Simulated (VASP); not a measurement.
# TiSi4Mo (P1) in VASP: single point with PBE

Aim: the single point of TiSi4Mo with PBE.

Program: VASP 6.6.1. These are calculated values, not measurements. Logs are shortened: lines on timing, memory, paths and dates and some standing lists are left out, and cuts for length are marked.

**1. The cell of the first run**

The typed cell holds 12 atoms: a = 4.554 Å, b = 4.616 Å, c = 7.934 Å, α = 90.65°, β = 89.99°, γ = 90.02°.

**2. Single point, PBE**

INCAR

```
SYSTEM = TiSi4Mo
PREC     = Accurate       ! precision mode
ENCUT    = 520            ! plane-wave cutoff, eV
EDIFF    = 1E-7           ! SCF threshold, eV
ISMEAR   = 0              ! smearing method
SIGMA    = 0.2            ! smearing width, eV
LREAL    = .FALSE.        ! projectors in reciprocal space
LASPH    = .TRUE.         ! aspherical terms in the spheres
NELM     = 80             ! most SCF steps
ALGO     = Normal         ! electronic algorithm
ISIF     = 2              ! what is computed and relaxed
LWAVE    = .FALSE.        ! write WAVECAR
LCHARG   = .FALSE.        ! write CHGCAR
GGA      = PE             ! functional
NBANDS   = 54             ! bands
```

KPOINTS

```
Automatic mesh
0
G
  6 6 4
  0 0 0
```

POSCAR

```
TiSi4Mo
1.0
   -0.0000801632      0.0007612581      4.5539486054
    2.2853560513     -4.0104612104     -0.0006289809
    6.8485001378      4.0061134577      0.0005763346
Ti Si Mo
2 8 2
Direct
    0.0000047657     -0.0000395214      0.0000168400
   -0.0000157809      0.5000234353      0.4999864976
   -0.0001246251      0.9964180483      0.3345219586
   -0.0001418658      0.4962815237      0.8345460359
    0.4999075287      0.7521700321      0.0826227024
    0.4997943707      0.2521109301      0.5826484902
    0.0001332338      0.5036023657      0.1654536053
    0.0001068465      0.0036108224      0.6654858812
    0.5001941991      0.7479268360      0.4173376950
    0.5001813449      0.2478725565      0.9173773566
    0.4999731635      0.2500407583      0.2500188892
    0.4999868186      0.7499822129      0.7499840478
```

Potentials or basis: VASP PAW PBE potentials, release 64 (Ti_sv, Si, Mo_sv).

Run with:

```
$ cat potpaw_PBE.64/Ti_sv/POTCAR potpaw_PBE.64/Si/POTCAR potpaw_PBE.64/Mo_sv/POTCAR > POTCAR
$ mpirun -np 1 vasp_std > vasp.out
```

OUTCAR:

```text
SYSTEM = TiSi4Mo
   PREC = Accurate
   ENCUT = 520
   EDIFF = 1E-7
   ISMEAR = 0
   LREAL = .FALSE.
   LASPH = .TRUE.
   NELM = 80
   ISIF = 2
   GGA = PE

 ion  position               nearest neighbor table
   1  0.000  1.000  0.000-   5 2.63  10 2.63   5 2.63  10 2.63   4 2.65   7 2.65   3 2.65   8 2.65
                             7 2.66   4 2.66
   2  1.000  0.500  0.500-   9 2.63   6 2.63   6 2.64   9 2.64   3 2.65   8 2.65   7 2.65   4 2.65
                             3 2.66   8 2.66
   3  1.000  0.996  0.335-   8 2.63   7 2.63   9 2.63   9 2.64  11 2.65  11 2.65   2 2.65   1 2.65
                             2 2.66   7 2.71
   4  1.000  0.496  0.835-   7 2.63   8 2.63  10 2.63  10 2.64  12 2.65  12 2.65   1 2.65   2 2.65
                             1 2.66   8 2.71
   5  0.500  0.752  0.083-   1 2.63   1 2.63   7 2.64   7 2.64  12 2.64  11 2.64  10 2.65   9 2.66
                            10 2.66  11 2.68
   6  0.500  0.252  0.583-   2 2.63   8 2.63   2 2.64   8 2.64  11 2.64  12 2.64   9 2.65  10 2.66
                             9 2.66  12 2.68
   7  0.000  0.504  0.165-   4 2.63   3 2.63   5 2.64   5 2.64  11 2.65  11 2.65   1 2.65   2 2.65
                             1 2.66   3 2.71
   8  0.000  0.004  0.665-   3 2.63   4 2.63   6 2.63   6 2.64  12 2.65  12 2.65   2 2.65   1 2.65
                             2 2.66   4 2.71
   9  0.500  0.748  0.417-   2 2.63   3 2.63   2 2.64   3 2.64  12 2.64  11 2.64   6 2.65   5 2.66
                             6 2.66  11 2.68
  10  0.500  0.248  0.917-   1 2.63   4 2.63   1 2.63   4 2.64  11 2.64  12 2.64   5 2.65   6 2.66
                             5 2.66  12 2.68
  11  0.500  0.250  0.250-   6 2.64  10 2.64   9 2.64   5 2.64   7 2.65   3 2.65   3 2.65   7 2.65
                             9 2.68   5 2.68
  12  0.500  0.750  0.750-   5 2.64   9 2.64   6 2.64  10 2.64   8 2.65   8 2.65   4 2.65   4 2.65
                             6 2.68  10 2.68

  LATTYP: Found a triclinic cell.
 ALAT       =     4.6159128888
 B/A-ratio  =     1.9787759094
 C/A-ratio  =     0.9865759557
 COS(alpha) =     0.0000234464
 COS(beta)  =     0.0002902170
 COS(gamma) =     0.4955173216

  Lattice vectors:

 A1 = (  -2.2853560513,   4.0104612104,   0.0006289809)
 A2 = (  -9.1338561891,   0.0043477527,   0.0000526463)
 A3 = (  -0.0000801632,   0.0007612581,   4.5539486054)

Analysis of symmetry for initial positions (statically):
=====================================================================
 Subroutine PRICEL returns:
 Original cell was already a primitive cell.

 Routine SETGRP: Setting up the symmetry group for a
 triclinic supercell.

 Subroutine GETGRP returns: Found  1 space group operations
 (whereof  1 operations were pure point group operations)
 out of a pool of  2 trial point group operations.

The static configuration has the point symmetry C_1 .

Analysis of symmetry for dynamics (positions and initial velocities):
=====================================================================
 Subroutine PRICEL returns:
 Original cell was already a primitive cell.

 Routine SETGRP: Setting up the symmetry group for a
 triclinic supercell.

 Subroutine GETGRP returns: Found  1 space group operations
 (whereof  1 operations were pure point group operations)
 out of a pool of  2 trial point group operations.

The dynamic configuration has the point symmetry C_1 .

 Subroutine INISYM returns: Found  1 space group operations
 (whereof  1 operations are pure point group operations),
 and found     1 'primitive' translations

----------------------------------------------------------------------------------------

                                     Primitive cell

  volume of cell :     166.7703

  direct lattice vectors                    reciprocal lattice vectors
    -0.000080163  0.000761258  4.553948605     0.000001250 -0.000033727  0.219589660
     2.285356051 -4.010461210 -0.000628981     0.109393766 -0.187009991  0.000033187
     6.848500138  4.006113458  0.000576335     0.109512489  0.062405549 -0.000008504

  length of vectors
     4.553948670  4.615912889  7.934160290     0.219589663  0.216655796  0.126045380

  position of ions in fractional coordinates (direct lattice)
     0.000004766  0.999960479  0.000016840
     0.999984219  0.500023435  0.499986498
     0.999875375  0.996418048  0.334521959
     0.999858134  0.496281524  0.834546036
     0.499907529  0.752170032  0.082622702
     0.499794371  0.252110930  0.582648490
     0.000133234  0.503602366  0.165453605
     0.000106847  0.003610822  0.665485881
     0.500194199  0.747926836  0.417337695
     0.500181345  0.247872556  0.917377357
     0.499973164  0.250040758  0.250018889
     0.499986819  0.749982213  0.749984048

  ion indices of the primitive-cell ions
   primitive index   ion index
                 1           1
                 2           2
                 3           3
                 4           4
                 5           5
                 6           6
                 7           7
                 8           8
                 9           9
                10          10
                11          11
                12          12

----------------------------------------------------------------------------------------

 KPOINTS: Automatic mesh

Automatic generation of k-mesh.
 Grid dimensions read from file:
 generate k-points for:    6    6    4

 Generating k-lattice:

  Cartesian coordinates                     Fractional coordinates (reciprocal lattice)
     0.000000208 -0.000005621  0.036598277     0.166666667 -0.000000000  0.000000000
     0.018232294 -0.031168332  0.000005531     0.000000000  0.166666667  0.000000000
     0.027378122  0.015601387 -0.000002126     0.000000000 -0.000000000  0.250000000

  Length of vectors
     0.036598277  0.036109299  0.031511345

  Shift w.r.t. Gamma in fractional coordinates (k-lattice)
     0.000000000  0.000000000  0.000000000

 Subroutine IBZKPT returns following result:
 ===========================================

 Found     76 irreducible k-points:

 Following reciprocal coordinates:
            Coordinates               Weight
  0.000000  0.000000  0.000000      1.000000
  0.166667 -0.000000  0.000000      2.000000
  0.333333 -0.000000  0.000000      2.000000
  0.500000 -0.000000  0.000000      1.000000
  0.000000  0.166667  0.000000      2.000000
  0.166667  0.166667  0.000000      2.000000
[... 16 lines left out ...]
  0.333333  0.000000  0.250000      2.000000
  0.500000  0.000000  0.250000      2.000000
 [... further k-points ...]
   k-points           NKPTS =     76   k-points in BZ     NKDIM =     76   number of bands    NBANDS=     54
   number of dos      NEDOS =    301   number of ions     NIONS =     12
   total plane-waves  NPLWV =  77760
   dimension x,y,z NGX =    36 NGY =   36 NGZ =   60
   dimension x,y,z NGXF=    72 NGYF=   72 NGZF=  120
   ions per type =               2   8   2
   NGX,Y,Z   is equivalent  to a cutoff of  13.14, 12.97, 12.57 a.u.
   NGXF,Y,Z  is equivalent  to a cutoff of  26.28, 25.93, 25.14 a.u.
 SYSTEM =  TiSi4Mo
   PREC   = accura    normal or accurate (medium, high low for compatibility)
   ISTART =      0    job   : 0-new  1-cont  2-samecut
   ICHARG =      2    charge: 1-file 2-atom 10-const
   ISPIN  =      1    spin polarized calculation?
   LNONCOLLINEAR =      F non collinear calculations
   LSORBIT =      F    spin-orbit coupling
   LASPH  =      T    aspherical Exc in radial PAW
   ENCUT  =  520.0 eV  38.22 Ry    6.18 a.u.   8.47  8.58 14.75*2*pi/ulx,y,z
   NELM   =     80;   NELMIN=  2; NELMDL= -5     # of ELM steps
   EDIFF  = 0.1E-06   stopping-criterion for ELM
   LREAL  =      F    real-space projection
   EDIFFG = 0.1E-05   stopping-criterion for IOM
   NSW    =      0    number of steps for IOM
   IBRION =     -1    ionic relax: 0-MD 1-quasi-New 2-CG
   NFREE  =      0    steps in history (QN), initial steepest desc. (CG)
   ISIF   =      2    stress and relaxation
   ISYM   =      2    0-nonsym 1-usesym 2-fastsym
   POTIM  = 0.5000    time-step for ionic-motion
   TEBEG  =    0.0;   TEEND  =   0.0 temperature during run
   PSTRESS=    0.0 pullay stress
   NELECT =      84.0000    total number of electrons
   NUPDOWN=      -1.0000    fix difference up-down
   EMIN   =  10.00;   EMAX   =-10.00  energy-range for DOS
   EFERMI =   0.00;   METHOD = LEGACY
   ISMEAR =     0;   SIGMA  =   0.20  broadening in eV -4-tet -1-fermi 0-gaus
   EFERMI_NEDOS =   21; number of points for ismear=-14 and -15
   IALGO  =     38    algorithm
   IMIX   =      4    mixing-type and parameters
     AMIX     =   0.40;   BMIX     =  1.00
     AMIX_MAG =   1.60;   BMIX_MAG =  1.00
  volume/ion in A,a.u.               =      13.90        93.79
  Fermi-wavevector in a.u.,A,eV,Ry     =   1.302552  2.461466 23.084204  1.696641
  Thomas-Fermi vector in A             =   2.433612
   LORBIT       =      0    0 simple, 1 ext, 2 COOP (PROOUT), +10 PAW based schemes
   GGA     = PE    functional components
   LHFCALC =     F    Hartree Fock is set to
   AEXX    =    0.0000 exact exchange contribution
   IVDW    =     0    specifies the selected vdW correction
   LEPSILON=     F    determine dielectric tensor
   LRPA    =     F    only Hartree local field effects (RPA)
 non-spin polarized calculation
 Gauss-broadening in eV      SIGMA  =   0.20
  energy-cutoff  :      520.00
  volume of cell :      166.77
 maximum number of plane-waves:      4520
 NGX is ok and might be reduce to    36

 number of electron      84.0000003 magnetization

 Free energy of the ion-electron system (eV)
  ---------------------------------------------------
  ext. energy  EPLUGINS =         0.00000000
  ---------------------------------------------------
  free energy    TOTEN  =       -86.25220301 eV

  energy without entropy =      -86.15086914  energy(sigma->0) =      -86.20153608

 E-fermi :  10.6636     XC(G=0): -12.0209

 val. band max:       10.6631705029   @ k =   0.1667   0.5000   0.2500
 cond. band min:      10.6645700384   @ k =  -0.1667   0.5000   0.2500
 fundamental gap:      0.0013995355
 Fermi energy:        10.6635579970

 k-point     1 :       0.0000    0.0000    0.0000
  band No.  band energies     occupation
      1     -49.7917      2.00000
      2     -49.7914      2.00000
      3     -45.3755      2.00000
      4     -45.3749      2.00000
      5     -23.9582      2.00000
      6     -23.9543      2.00000
[... 46 lines left out ...]
     53      14.3149      0.00000
     54      14.6123      0.00000

 k-point     2 :       0.1667   -0.0000    0.0000
  band No.  band energies     occupation
      1     -49.7917      2.00000
      2     -49.7914      2.00000
      3     -45.3755      2.00000
      4     -45.3749      2.00000
      5     -23.9580      2.00000
      6     -23.9541      2.00000
[... 46 lines left out ...]
     53      14.3306      0.00000
     54      14.5258      0.00000
[... 1195 lines left out ...]
     53      14.1793      0.00000
     54      14.7435      0.00000

 k-point    24 :       0.5000    0.0000    0.2500
  band No.  band energies     occupation
      1     -49.7915      2.00000
      2     -49.7913      2.00000
      3     -45.3754      2.00000
      4     -45.3748      2.00000
      5     -23.9568      2.00000
      6     -23.9540      2.00000
[... 46 lines left out ...]
     53      14.7617      0.00000
     54      14.8353      0.00000

 [... further k-points ...]

------------------------ aborting loop because EDIFF is reached ----------------------------------------

  FORCE on cell =-STRESS in cart. coord.  units (eV):
  Direction    XX          YY          ZZ          XY          YZ          ZX
  --------------------------------------------------------------------------------------
  -------------------------------------------------------------------------------------
  Total        0.0541522      0.0301200      0.0115642      0.0390163     -0.0557519      0.0012781
  in kB        0.5202450      0.2893654      0.1110982      0.3748333     -0.5356130      0.0122786
  external PRESSURE =       0.3069029 kB  Pullay stress =       0.0000000 kB

 VOLUME and BASIS-vectors are now :
 -----------------------------------------------------------------------------
  energy-cutoff  :      520.00
  volume of cell :      166.77
      direct lattice vectors                 reciprocal lattice vectors
    -0.000080163  0.000761258  4.553948605     0.000001250 -0.000033727  0.219589660
     2.285356051 -4.010461210 -0.000628981     0.109393766 -0.187009991  0.000033187
     6.848500138  4.006113458  0.000576335     0.109512489  0.062405549 -0.000008504

 POSITION                                       TOTAL-FORCE (eV/Angst)
 -----------------------------------------------------------------------------------
      2.28538     -4.01024     -0.00061        -0.001374     -0.002355      0.001196
      4.56681     -0.00156      4.55385         0.001221      0.001364      0.000501
      4.56806     -2.65520      4.55295        -0.011493      0.001020      0.004210
      6.84949      1.35373      4.55347        -0.011466     -0.003613      0.004818
      2.28478     -2.68517      2.27613        -0.006054      0.002606      0.001977
      4.56639      1.32346      2.27622        -0.006069     -0.000087      0.004952
      2.28402     -1.35685      0.00039         0.012900     -0.000266     -0.004157
      4.56583      2.65153      0.00087         0.010997     -0.000014     -0.004150
      4.56738     -1.32725      2.27763         0.006617      0.000968     -0.005778
      6.84910      2.68142      2.27817         0.005473     -0.000582     -0.005404
      2.28365     -0.00079      2.27684        -0.002168      0.000224      0.001565
      6.85020     -0.00287      2.27687         0.001417      0.000734      0.000271
 -----------------------------------------------------------------------------------
    total drift:                                0.000067      0.000018      0.000000

  FREE ENERGIE OF THE ION-ELECTRON SYSTEM (eV)
  ---------------------------------------------------
  free  energy   TOTEN  =       -86.2522030089 eV

  energy  without entropy=      -86.1508691446  energy(sigma->0) =      -86.20153608
```

Run time: 22 min. Hardware: 1 thread of Intel Xeon 8481C, shared host; peak memory 0.64 GiB.

Results:

```yaml
Free_energy: -86.2522 eV
Pressure: 0.0 GPa
Largest_force: 0.014 eV/Å
Band_gap_on_the_k_mesh: zero (bands 42 and 43 overlap by 1.00 eV)
```

Forces in eV/Å, atoms in the order of the input:
```
Ti  -0.001 -0.002  0.001
Ti   0.001  0.001  0.001
Si  -0.011  0.001  0.004
Si  -0.011 -0.004  0.005
Si  -0.006  0.003  0.002
Si  -0.006  0.000  0.005
Si   0.013  0.000 -0.004
Si   0.011  0.000 -0.004
Si   0.007  0.001 -0.006
Si   0.005 -0.001 -0.005
Mo  -0.002  0.000  0.002
Mo   0.001  0.001  0.000
```

Stress tensor (GPa, compression positive):
```
 0.05  0.04  0.00
 0.04  0.03 -0.05
 0.00 -0.05  0.01
```
